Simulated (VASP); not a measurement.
Set up this calculation in VASP 6.6.1, as the native input.

* Task: single point
* Functional: PBE
* Potentials or basis: VASP PAW PBE potentials, release 64 (Si, Ru_pv)
* Cutoff: 500 eV
* k mesh: 12 × 12 × 12
* Occupations: gaussian, width 0.05 eV
* Spin: no spin polarisation
* Dipole correction: no
* Further INCAR settings: ALGO = Normal; EDIFF = 1e-06; NBANDS = 16

The structure of SiRu lies in POSCAR:

```
SiRu
1.0
    3.0283914067      0.0000000000      0.0000000000
    0.0000000000      3.0283914067      0.0000000000
    0.0000000000      0.0000000000      3.0283914067
Si Ru
1 1
Direct
    0.5000000000      0.5000000000      0.5000000000
    0.0000000000      0.0000000000      0.0000000000
```

The input as run:

INCAR

```
SYSTEM = SiRu
  ALGO = Normal
  EDIFF = 1E-6
  ENCUT = 500
  GGA = PE
  GGA_COMPAT = .FALSE.
  ISIF = 2
  ISMEAR = 0
  LASPH = .TRUE.
  LCHARG = .TRUE.
  LELF = .TRUE.
  LREAL = .FALSE.
  LVHAR = .TRUE.
  LWAVE = .FALSE.
  NBANDS = 16
  NELM = 120
  PREC = Accurate
  SIGMA = 0.05
```

KPOINTS

```
k-points
0
G
  12 12 12
  0 0 0
```

Potentials or basis: VASP PAW PBE potentials, release 64 (Si, Ru_pv).

Run with:

```bash
$ cat potpaw_PBE.64/Si/POTCAR potpaw_PBE.64/Ru_pv/POTCAR > POTCAR
$ mpirun -np 1 vasp_std > vasp.out
```

Results of the run:

```
Pressure               : -18.7 GPa
Band gap on the k mesh : zero (bands 9 and 10 overlap by 0.98 eV)
```

Caveat: the cell stands under tension.

It took 11 s on 1 thread of AMD EPYC 9R45 96-Core Processor (Zen 5), with other jobs on the host, peak memory 0.13 GiB.
